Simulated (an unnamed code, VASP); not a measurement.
# Two plane-wave programs on FeO

INCAR

```
SYSTEM = FeO
ALGO = Normal ; EDIFF = 1E-6
ENCUT = 600 ; GGA = PS
GGA_COMPAT = .FALSE. ; ISIF = 2
ISMEAR = -1 ; ISPIN = 2
LASPH = .TRUE. ; LCHARG = .FALSE.
LMAXMIX = 4 ; LORBIT = 11
LREAL = .FALSE. ; LWAVE = .FALSE.
MAGMOM = 3.5 0 ; NBANDS = 18
NELM = 200 ; PREC = Accurate
SIGMA = 0.1
```

File KPOINTS:

```
k-points
0
G
  14 14 14
  0 0 0
```

File POSCAR:

```
FeO
1.0
    1.5188200000      0.8768900000      2.5195800000
   -1.5188200000      0.8768900000      2.5195800000
    0.0000000000     -1.7537800000      2.5195800000
Fe O
1 1
Direct
    0.0000000000      0.0000000000      0.0000000000
    0.5000000000      0.5000000000      0.5000000000
```

Input for the unnamed code:

```yaml
crystal:
  lattice:
    - [1.51882, 0.87689, 2.51958]
    - [-1.51882, 0.87689, 2.51958]
    - [0.0, -1.75378, 2.51958]
  atoms:
    - { symbol: Fe, position: [0.0, 0.0, 0.0], spin: 3.5 }
    - { symbol: O, position: [0.5, 0.5, 0.5] }
basis:
  ecutwfc: 476.19925930478996
kpoints:
  mp_grid:
    grid: [14, 14, 14]
hamiltonian:
  xc: pbesol
  pseudopotentials:
    kind: paw
magnetization:
  spin_polarized: true
scf:
  convergence:
    dr2_threshold: 1.0e-10
  occupations:
    method: fermi_dirac
    width: 0.1
```

Alike in both runs: task single point; functional PBEsol; k mesh 14 × 14 × 14; occupations fermi-dirac, width 0.1 eV; collinear spin.

```csv
,VASP,unnamed code
version,VASP 6.6.1,unnamed code
potentials or method,"VASP PAW PBE potentials, release 64 (Fe, O), cutoff 600 eV","plane waves, PAW"
valence electrons in the cell,14,22
```

|  | VASP | unnamed code | unnamed code less VASP |
| --- | --- | --- | --- |
| net moment per atom (μB) | 2.00 | 2.00 | +0.001 |
| size of the moment on the site where the two differ most (μB) | 3.61 | 3.44 | -0.168 |

VASP's potentials were made for PBE, not for PBEsol. Site moments also hang on the region over which each program counts them. VASP's potentials hold 14 valence electrons a cell and the unnamed code's 22, so a difference there can come from the potentials and not from the codes.
